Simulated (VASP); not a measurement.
**ZnIr2O4: single point with PBE**

Crystal: ZnIr2O4.

```
CELL_PARAMETERS angstrom
0.00000 4.36482 4.36482
4.36482 0.00000 4.36482
4.36482 4.36482 0.00000
ATOMIC_POSITIONS crystal
Zn 0.75000 0.75000 0.75000
Zn 0.50000 0.50000 0.50000
Ir 0.12500 0.12500 0.62500
Ir 0.12500 0.62500 0.12500
Ir 0.62500 0.12500 0.12500
Ir 0.12500 0.12500 0.12500
O 0.36334 0.36334 0.90997
O 0.36334 0.90997 0.36334
O 0.90997 0.36334 0.36334
O 0.36334 0.36334 0.36334
O 0.88666 0.88666 0.34003
O 0.88666 0.34003 0.88666
O 0.34003 0.88666 0.88666
O 0.88666 0.88666 0.88666
```

| Quantity | Value |
| --- | --- |
| Program | VASP 6.6.1 |
| Task | single point |
| Functional | PBE |
| Potentials or basis | VASP PAW PBE potentials, release 64 (Zn, Ir, O) |
| Cutoff | 520 eV |
| k mesh | 4 × 4 × 4 |
| Occupations | fermi-dirac, width 0.02 eV |
| Spin | no spin polarisation |

```yaml
Pressure: 1.4 GPa
Largest_force: 0.079 eV/Å
Band_gap_on_the_k_mesh: 0.48 eV (least direct gap 0.60 eV)
```

Forces on the atoms (eV/Å):
```
Zn   0.000  0.000  0.000
Zn   0.000  0.000  0.000
Ir   0.000  0.000  0.000
Ir   0.000  0.000  0.000
Ir   0.000  0.000  0.000
Ir   0.000  0.000  0.000
O   -0.045 -0.045  0.045
O   -0.045  0.045 -0.045
O    0.045 -0.045 -0.045
O    0.045  0.045  0.045
O    0.045  0.045 -0.045
O    0.045 -0.045  0.045
O   -0.045  0.045  0.045
O   -0.045 -0.045 -0.045
```

Levels at points of the mesh, in eV from the valence-band top:
```csv
k point,band 50,band 51,band 52,band 53,band 54,band 55,band 56,band 57,band 58,band 59
"(0.00, 0.00, 0.00)",-0.17,-0.17,-0.12,-0.12,-0.12,0.48,2.58,2.58,2.58,2.91
"(0.50, 0.00, 0.00)",-0.57,-0.39,-0.17,-0.14,-0.14,1.91,2.37,2.37,2.40,2.40
"(0.50, 0.50, 0.00)",-0.38,-0.18,-0.18,0.00,0.00,0.80,0.80,2.03,2.03,2.75
```

Wall time 2.1 min on 1 thread of Intel(R) Xeon(R) Platinum 8559C (Emerald Rapids), with other jobs on the host, peak memory 0.35 GiB.

Caveat: spin-orbit coupling is left out, which moves the levels of the heavy elements. A k mesh can miss the band edges.
